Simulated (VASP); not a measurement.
# PbSe (P6_3mc) in VASP: single point with PBE

Aim: the single point of PbSe with PBE.

All numbers are computed with VASP 6.6.1; they aren't measurements. Logs are shortened: lines on timing, memory, paths and dates and some standing lists are left out, and cuts for length are marked.

**1. The cell of the first run**

It takes space group P6_3mc (No. 186, hexagonal). Conventional cell: a = 5.174 Å, b = 5.174 Å, c = 6.215 Å, α = 90.00°, β = 90.00°, γ = 120.00°. Pb (site symmetry 3m) has 5 Se at 2.99 to 3.14 Å within 3.9 Å. Within 3.9 Å of Se (site symmetry 3m) lie 5 Pb at 2.99 to 3.14 Å.

**2. Single point, PBE**

Contents of INCAR:

```
SYSTEM = PbSe
PREC = Accurate
ENCUT = 500
EDIFF = 1E-6
ISMEAR = 0
SIGMA = 0.01
LREAL = .FALSE.
LASPH = .TRUE.
NELM = 120
ALGO = Normal
ISIF = 2
LWAVE = .FALSE.
LCHARG = .TRUE.
GGA = PE
LELF = .TRUE.
LVHAR = .TRUE.
NBANDS = 28
GGA_COMPAT = .FALSE.
```

Contents of KPOINTS:

```
Automatic mesh
0
G
  6 6 2
  0 0 0
```

Contents of POSCAR:

```
PbSe
1.0
    5.1741442664      0.0000000000      0.0000000000
   -2.5870721332      4.4809403775      0.0000000000
    0.0000000000      0.0000000000      6.2147757150
Pb Se
2 2
Direct
    0.3333333333      0.6666666667     -0.0648971074
    0.6666666667      0.3333333333      0.4351028926
    0.3333333333      0.6666666667      0.4398971074
    0.6666666667      0.3333333333      0.9398971074
```

Potentials or basis: VASP PAW PBE potentials, release 64 (Pb_d, Se).

Started as:

```
cat potpaw_PBE.64/Pb_d/POTCAR potpaw_PBE.64/Se/POTCAR > POTCAR
mpirun -np 1 vasp_std > vasp.out
```

OUTCAR:

```text
SYSTEM = PbSe
   PREC = Accurate
   ENCUT = 500
   EDIFF = 1E-6
   ISMEAR = 0
   LREAL = .FALSE.
   LASPH = .TRUE.
   NELM = 120
   ISIF = 2
   GGA = PE

 ion  position               nearest neighbor table
   1  0.333  0.667  0.935-   4 2.99   4 2.99   4 2.99   3 3.08   3 3.14
   2  0.667  0.333  0.435-   3 2.99   3 2.99   3 2.99   4 3.08   4 3.14
   3  0.333  0.667  0.440-   2 2.99   2 2.99   2 2.99   1 3.08   1 3.14
   4  0.667  0.333  0.940-   1 2.99   1 2.99   1 2.99   2 3.08   2 3.14

  LATTYP: Found a hexagonal cell.
 ALAT       =     5.1741442664
 C/A-ratio  =     1.2011214599

  Lattice vectors:

 A1 = (   5.1741442664,   0.0000000000,   0.0000000000)
 A2 = (  -2.5870721332,   4.4809403775,   0.0000000000)
 A3 = (   0.0000000000,   0.0000000000,   6.2147757150)

Analysis of symmetry for initial positions (statically):
=====================================================================
 Subroutine PRICEL returns:
 Original cell was already a primitive cell.

 Routine SETGRP: Setting up the symmetry group for a
 hexagonal supercell.

 Subroutine GETGRP returns: Found 12 space group operations
 (whereof  6 operations were pure point group operations)
 out of a pool of 24 trial point group operations.

The static configuration has the point symmetry C_3v.
 The point group associated with its full space group is C_6v.

Analysis of symmetry for dynamics (positions and initial velocities):
=====================================================================
 Subroutine PRICEL returns:
 Original cell was already a primitive cell.

 Routine SETGRP: Setting up the symmetry group for a
 hexagonal supercell.

 Subroutine GETGRP returns: Found 12 space group operations
 (whereof  6 operations were pure point group operations)
 out of a pool of 24 trial point group operations.

The dynamic configuration has the point symmetry C_3v.
 The point group associated with its full space group is C_6v.

 Subroutine INISYM returns: Found 12 space group operations
 (whereof  6 operations are pure point group operations),
 and found     1 'primitive' translations

----------------------------------------------------------------------------------------

                                     Primitive cell

  volume of cell :     144.0898

  direct lattice vectors                    reciprocal lattice vectors
     5.174144266  0.000000000  0.000000000     0.193268674  0.111583721  0.000000000
    -2.587072133  4.480940377  0.000000000     0.000000000  0.223167442  0.000000000
     0.000000000  0.000000000  6.214775715     0.000000000  0.000000000  0.160906853

  length of vectors
     5.174144266  5.174144266  6.214775715     0.223167442  0.223167442  0.160906853

  position of ions in fractional coordinates (direct lattice)
     0.333333333  0.666666667  0.935102893
     0.666666667  0.333333333  0.435102893
     0.333333333  0.666666667  0.439897107
     0.666666667  0.333333333  0.939897107

  ion indices of the primitive-cell ions
   primitive index   ion index
                 1           1
                 2           2
                 3           3
                 4           4

----------------------------------------------------------------------------------------

 KPOINTS: Automatic mesh

Automatic generation of k-mesh.
 Grid dimensions read from file:
 generate k-points for:    6    6    2

 Generating k-lattice:

  Cartesian coordinates                     Fractional coordinates (reciprocal lattice)
     0.032211446  0.018597287  0.000000000     0.166666667  0.000000000  0.000000000
     0.000000000  0.037194574  0.000000000     0.000000000  0.166666667  0.000000000
     0.000000000  0.000000000  0.080453426     0.000000000  0.000000000  0.500000000

  Length of vectors
     0.037194574  0.037194574  0.080453426

  Shift w.r.t. Gamma in fractional coordinates (k-lattice)
     0.000000000  0.000000000  0.000000000

 Subroutine IBZKPT returns following result:
 ===========================================

 Found     14 irreducible k-points:

 Following reciprocal coordinates:
            Coordinates               Weight
  0.000000  0.000000  0.000000      1.000000
  0.166667 -0.000000  0.000000      6.000000
  0.333333 -0.000000  0.000000      6.000000
  0.500000 -0.000000  0.000000      3.000000
  0.166667  0.166667  0.000000      6.000000
  0.333333  0.166667  0.000000     12.000000
  0.333333  0.333333  0.000000      2.000000
  0.000000  0.000000  0.500000      1.000000
  0.166667 -0.000000  0.500000      6.000000
  0.333333 -0.000000  0.500000      6.000000
  0.500000 -0.000000  0.500000      3.000000
  0.166667  0.166667  0.500000      6.000000
  0.333333  0.166667  0.500000     12.000000
  0.333333  0.333333  0.500000      2.000000
   k-points           NKPTS =     14   k-points in BZ     NKDIM =     14   number of bands    NBANDS=     28
   number of dos      NEDOS =    301   number of ions     NIONS =      4
   total plane-waves  NPLWV =  76800
   dimension x,y,z NGX =    40 NGY =   40 NGZ =   48
   dimension x,y,z NGXF=    80 NGYF=   80 NGZF=   96
   ions per type =               2   2
   NGX,Y,Z   is equivalent  to a cutoff of  12.85, 12.85, 12.84 a.u.
   NGXF,Y,Z  is equivalent  to a cutoff of  25.70, 25.70, 25.68 a.u.
 SYSTEM =  PbSe
   PREC   = accura    normal or accurate (medium, high low for compatibility)
   ISTART =      0    job   : 0-new  1-cont  2-samecut
   ICHARG =      2    charge: 1-file 2-atom 10-const
   ISPIN  =      1    spin polarized calculation?
   LNONCOLLINEAR =      F non collinear calculations
   LSORBIT =      F    spin-orbit coupling
   LASPH  =      T    aspherical Exc in radial PAW
   ENCUT  =  500.0 eV  36.75 Ry    6.06 a.u.   9.43  9.43 11.33*2*pi/ulx,y,z
   NELM   =    120;   NELMIN=  2; NELMDL= -5     # of ELM steps
   EDIFF  = 0.1E-05   stopping-criterion for ELM
   LREAL  =      F    real-space projection
   EDIFFG = 0.1E-04   stopping-criterion for IOM
   NSW    =      0    number of steps for IOM
   IBRION =     -1    ionic relax: 0-MD 1-quasi-New 2-CG
   NFREE  =      0    steps in history (QN), initial steepest desc. (CG)
   ISIF   =      2    stress and relaxation
   ISYM   =      2    0-nonsym 1-usesym 2-fastsym
   POTIM  = 0.5000    time-step for ionic-motion
   TEBEG  =    0.0;   TEEND  =   0.0 temperature during run
   PSTRESS=    0.0 pullay stress
   NELECT =      40.0000    total number of electrons
   NUPDOWN=      -1.0000    fix difference up-down
   EMIN   =  10.00;   EMAX   =-10.00  energy-range for DOS
   EFERMI =   0.00;   METHOD = LEGACY
   ISMEAR =     0;   SIGMA  =   0.01  broadening in eV -4-tet -1-fermi 0-gaus
   EFERMI_NEDOS =   21; number of points for ismear=-14 and -15
   IALGO  =     38    algorithm
   IMIX   =      4    mixing-type and parameters
     AMIX     =   0.40;   BMIX     =  1.00
     AMIX_MAG =   1.60;   BMIX_MAG =  1.00
  volume/ion in A,a.u.               =      36.02       243.09
  Fermi-wavevector in a.u.,A,eV,Ry     =   1.067949  2.018131 15.517644  1.140515
  Thomas-Fermi vector in A             =   2.203581
   LORBIT       =      0    0 simple, 1 ext, 2 COOP (PROOUT), +10 PAW based schemes
   GGA     = PE    functional components
   LHFCALC =     F    Hartree Fock is set to
   AEXX    =    0.0000 exact exchange contribution
   IVDW    =     0    specifies the selected vdW correction
   LEPSILON=     F    determine dielectric tensor
   LRPA    =     F    only Hartree local field effects (RPA)
 non-spin polarized calculation
 Gauss-broadening in eV      SIGMA  =   0.01
  energy-cutoff  :      500.00
  volume of cell :      144.09
 maximum number of plane-waves:      3683
 NGX is ok and might be reduce to    40
   NGX = 19   NGY = 19   NGZ = 23

 number of electron      40.0000003 magnetization

 Free energy of the ion-electron system (eV)
  ---------------------------------------------------
  ext. energy  EPLUGINS =         0.00000000
  ---------------------------------------------------
  free energy    TOTEN  =       -15.70903354 eV

  energy without entropy =      -15.70903354  energy(sigma->0) =      -15.70903354

 E-fermi :   3.1710     XC(G=0):  -8.2127

 val. band max:        3.1078324358   @ k =   0.3333   0.3333   0.5000
 cond. band min:       4.2436689325   @ k =   0.3333   0.3333   0.5000
 fundamental gap:      1.1358364966
 Fermi energy:         3.1709563516

 k-point     1 :       0.0000    0.0000    0.0000
  band No.  band energies     occupation
      1     -13.7932      2.00000
      2     -13.7052      2.00000
      3     -13.7052      2.00000
      4     -13.7010      2.00000
      5     -13.6856      2.00000
      6     -13.6856      2.00000
[... 20 lines left out ...]
     27       8.9077      0.00000
     28       9.4665      0.00000

 k-point     2 :       0.1667   -0.0000    0.0000
  band No.  band energies     occupation
      1     -13.7895      2.00000
      2     -13.7071      2.00000
      3     -13.7066      2.00000
      4     -13.7043      2.00000
      5     -13.6858      2.00000
      6     -13.6851      2.00000
[... 20 lines left out ...]
     27       8.7972      0.00000
     28       9.1380      0.00000

 k-point     3 :       0.3333   -0.0000    0.0000
  band No.  band energies     occupation
      1     -13.7798      2.00000
      2     -13.7230      2.00000
      3     -13.7091      2.00000
      4     -13.7023      2.00000
      5     -13.6832      2.00000
      6     -13.6821      2.00000
[... 20 lines left out ...]
     27       8.7355      0.00000
     28       9.4581      0.00000

 k-point     4 :       0.5000   -0.0000    0.0000
  band No.  band energies     occupation
      1     -13.7726      2.00000
      2     -13.7336      2.00000
      3     -13.7102      2.00000
      4     -13.7010      2.00000
      5     -13.6823      2.00000
      6     -13.6805      2.00000
[... 20 lines left out ...]
     27       8.5903      0.00000
     28       9.2021      0.00000

 k-point     5 :       0.1667    0.1667    0.0000
  band No.  band energies     occupation
      1     -13.7823      2.00000
      2     -13.7190      2.00000
      3     -13.7091      2.00000
      4     -13.7020      2.00000
      5     -13.6845      2.00000
      6     -13.6825      2.00000
[... 20 lines left out ...]
     27       8.8102      0.00000
     28      10.0285      0.00000

 k-point     6 :       0.3333    0.1667    0.0000
  band No.  band energies     occupation
      1     -13.7704      2.00000
      2     -13.7358      2.00000
      3     -13.7117      2.00000
      4     -13.6981      2.00000
      5     -13.6825      2.00000
      6     -13.6823      2.00000
[... 20 lines left out ...]
     27       8.3221      0.00000
     28       9.4566      0.00000

 k-point     7 :       0.3333    0.3333    0.0000
  band No.  band energies     occupation
      1     -13.7539      2.00000
      2     -13.7539      2.00000
      3     -13.7133      2.00000
      4     -13.6903      2.00000
      5     -13.6903      2.00000
      6     -13.6828      2.00000
[... 20 lines left out ...]
     27       8.0485      0.00000
     28       9.6012      0.00000

 k-point     8 :       0.0000    0.0000    0.5000
  band No.  band energies     occupation
      1     -13.7349      2.00000
      2     -13.7349      2.00000
      3     -13.7028      2.00000
      4     -13.7028      2.00000
      5     -13.7028      2.00000
      6     -13.7028      2.00000
[... 20 lines left out ...]
     27       8.8917      0.00000
     28       8.8917      0.00000

 k-point     9 :       0.1667   -0.0000    0.5000
  band No.  band energies     occupation
      1     -13.7336      2.00000
      2     -13.7336      2.00000
      3     -13.7007      2.00000
      4     -13.7007      2.00000
      5     -13.7004      2.00000
      6     -13.7004      2.00000
[... 20 lines left out ...]
     27       9.5838      0.00000
     28       9.5838      0.00000

 k-point    10 :       0.3333   -0.0000    0.5000
  band No.  band energies     occupation
      1     -13.7293      2.00000
      2     -13.7293      2.00000
      3     -13.6977      2.00000
      4     -13.6977      2.00000
      5     -13.6965      2.00000
      6     -13.6965      2.00000
[... 20 lines left out ...]
     27      10.2010      0.00000
     28      10.2010      0.00000

 k-point    11 :       0.5000   -0.0000    0.5000
  band No.  band energies     occupation
      1     -13.7254      2.00000
      2     -13.7254      2.00000
      3     -13.7007      2.00000
      4     -13.7007      2.00000
      5     -13.6944      2.00000
      6     -13.6944      2.00000
[... 20 lines left out ...]
     27       9.6098      0.00000
     28       9.6098      0.00000

 k-point    12 :       0.1667    0.1667    0.5000
  band No.  band energies     occupation
      1     -13.7305      2.00000
      2     -13.7305      2.00000
      3     -13.6982      2.00000
      4     -13.6982      2.00000
      5     -13.6969      2.00000
      6     -13.6969      2.00000
[... 20 lines left out ...]
     27      10.2268      0.00000
     28      10.2268      0.00000

 k-point    13 :       0.3333    0.1667    0.5000
  band No.  band energies     occupation
      1     -13.7249      2.00000
      2     -13.7249      2.00000
      3     -13.7003      2.00000
      4     -13.7003      2.00000
      5     -13.6938      2.00000
      6     -13.6938      2.00000
[... 20 lines left out ...]
     27       9.6242      0.00000
     28       9.6242      0.00000

 k-point    14 :       0.3333    0.3333    0.5000
  band No.  band energies     occupation
      1     -13.7209      2.00000
      2     -13.7209      2.00000
      3     -13.7035      2.00000
      4     -13.7035      2.00000
      5     -13.6927      2.00000
      6     -13.6927      2.00000
[... 20 lines left out ...]
     27       9.4838      0.00000
     28       9.4838      0.00000

------------------------ aborting loop because EDIFF is reached ----------------------------------------

  FORCE on cell =-STRESS in cart. coord.  units (eV):
  Direction    XX          YY          ZZ          XY          YZ          ZX
  --------------------------------------------------------------------------------------
  -------------------------------------------------------------------------------------
  Total       -0.0087785     -0.0087785      3.9811834     -0.0000000      0.0000000     -0.0000000
  in kB       -0.0976110     -0.0976110     44.2679702     -0.0000000      0.0000000     -0.0000000
  external PRESSURE =      14.6909161 kB  Pullay stress =       0.0000000 kB

 VOLUME and BASIS-vectors are now :
 -----------------------------------------------------------------------------
  energy-cutoff  :      500.00
  volume of cell :      144.09
      direct lattice vectors                 reciprocal lattice vectors
     5.174144266  0.000000000  0.000000000     0.193268674  0.111583721  0.000000000
    -2.587072133  4.480940377  0.000000000     0.000000000  0.223167442  0.000000000
     0.000000000  0.000000000  6.214775715     0.000000000  0.000000000  0.160906853

 POSITION                                       TOTAL-FORCE (eV/Angst)
 -----------------------------------------------------------------------------------
     -0.00000      2.98729      5.81145        -0.000000     -0.000000     -0.014008
      2.58707      1.49365      2.70407         0.000000      0.000000     -0.014008
     -0.00000      2.98729      2.73386         0.000000     -0.000000      0.014008
      2.58707      1.49365      5.84125        -0.000000      0.000000      0.014008
 -----------------------------------------------------------------------------------
    total drift:                               -0.000000      0.000000     -0.000912

  FREE ENERGIE OF THE ION-ELECTRON SYSTEM (eV)
  ---------------------------------------------------
  free  energy   TOTEN  =       -15.7090335355 eV

  energy  without entropy=      -15.7090335355  energy(sigma->0) =      -15.70903354
```

Wall time 47 s (1 thread of Intel Xeon 8259CL, shared host); peak memory 0.27 GiB.

Results:

- Free energy: -15.7090 eV
- Pressure: 1.5 GPa
- Largest force: 0.014 eV/Å
- Band gap on the k mesh: 1.14 eV

Forces on the atoms (eV/Å):
```
Pb   0.000  0.000 -0.014
Pb   0.000  0.000 -0.014
Se   0.000  0.000  0.014
Se   0.000  0.000  0.014
```

Caveat: the k points lie up to 0.51 Å⁻¹ apart; the structure was generated, so it needn't be the stable form of PbSe; spin-orbit coupling is left out, which moves the levels of the heavy elements. A k mesh can miss the band edges.
